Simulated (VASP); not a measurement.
Input of a VASP 6.6.1 run:

The input INCAR:

```
  PREC = Accurate
  ENCUT = 450
  EDIFF = 1E-6
  ISMEAR = 0
  SIGMA = 0.1
  LREAL = F
  LASPH = T
  NELM = 120
  ALGO = Normal
  ISIF = 2
  LWAVE = F
  LCHARG = F
  GGA = PS
  NBANDS = 124
  GGA_COMPAT = F
  KPAR = 8
```

Contents of KPOINTS:

```
Automatic mesh
0
Gamma
  4 4 4
  0.5 0.5 0.5
```

File POSCAR:

```
Ti18H
1.0
    4.3506528002     -2.5118505654     -4.5909904469
   -4.3506528002     -2.5118505654     -4.5909904469
    0.0000000000      5.0237011307     -4.5909904469
Ti H
18 1
Direct
    0.1387673854      0.4719985272      0.1386588662
    0.8120542829      0.4648827044      0.4787203361
    0.4720143493      0.1387639001      0.1386857365
    0.4719976808      0.4720087136      0.8054396331
    0.1408301274      0.1408351841      0.4715828252
    0.8120728384      0.8120553698      0.1315369567
    0.8049130280      0.1408214232      0.8074874501
    0.4648616492      0.8120497769      0.4787352243
    0.1408337846      0.8049111386      0.8075068191
    0.1928266933      0.1928347380      0.8594953744
    0.8612402767      0.1930594006      0.1951026176
    0.5284605334      0.8612361113      0.8597114339
    0.5284488938      0.1930576164      0.5279001410
    0.1930526653      0.8612360698      0.1951194408
    0.8612325538      0.5284526087      0.8597124608
    0.8656278699      0.8656414311      0.5322923683
    0.5233222683      0.5233277847      0.1899905075
    0.1930508650      0.5284570826      0.5278936938
    0.6600508566      0.6600690148      0.3267184497
```

Potentials or basis: VASP PAW PBE potentials, release 64 (Ti_sv, H).

The run is started by

```bash
$ cat potpaw_PBE.64/Ti_sv/POTCAR potpaw_PBE.64/H/POTCAR > POTCAR
$ mpirun -np 8 vasp_std > vasp.out
```

Predict the pressure.

0.8 GPa.

Predict the band gap on the k mesh.

zero (an odd number of electrons rules out a gap without spin polarisation).

Predict the largest force.

0.019 eV/Å.

Stress tensor (GPa, compression positive):
```
0.63 0.00 0.00
0.00 0.63 0.00
0.00 0.00 1.02
```

Caveat: the PAW data sets were made with another functional, which shifts forces and pressure a little.

The PBEsol single point behind this (19 atoms in its input) took 6.1 min of wall time on 8 MPI ranks of Intel Xeon Platinum 8375C (Ice Lake). The host was shared, so the time is rough.
